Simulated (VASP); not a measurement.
WC, 16 atoms in the cell. The typed cell holds 16 atoms: a = 6.080 Å, b = 5.266 Å, c = 5.927 Å, α = 90.00°, β = 90.00°, γ = 90.00°. 

- Program: VASP 6.6.1
- Task: single point
- Functional: PBE
- Potentials or basis: VASP PAW PBE potentials, release 64 (W_sv, C)
- Cutoff: 520 eV
- k mesh: 2 × 2 × 2
- Occupations: fermi-dirac, width 0.36 eV
- Spin: no spin polarisation
- Dipole correction: no
- Further INCAR settings: LREAL = Auto; ALGO = Normal; EDIFF = 1e-06; NBANDS = 86

Potentials or basis: VASP PAW PBE potentials, release 64 (W_sv, C).

Launch:

```bash
$ cat potpaw_PBE.64/W_sv/POTCAR potpaw_PBE.64/C/POTCAR > POTCAR
$ mpirun -np 1 vasp_std > vasp.out
```

Hardware: 1 thread of Intel(R) Xeon(R) Platinum 8259CL CPU @ 2.50GHz (Skylake/Cascade Lake), with other jobs on the host.

Task: Estimate the wall time of this run.

Result: It took 5.4 min on 1 thread of Intel(R) Xeon(R) Platinum 8259CL CPU @ 2.50GHz (Skylake/Cascade Lake), with other jobs on the host, peak memory 0.33 GiB. Counts: scf iterations 17, k points 8.
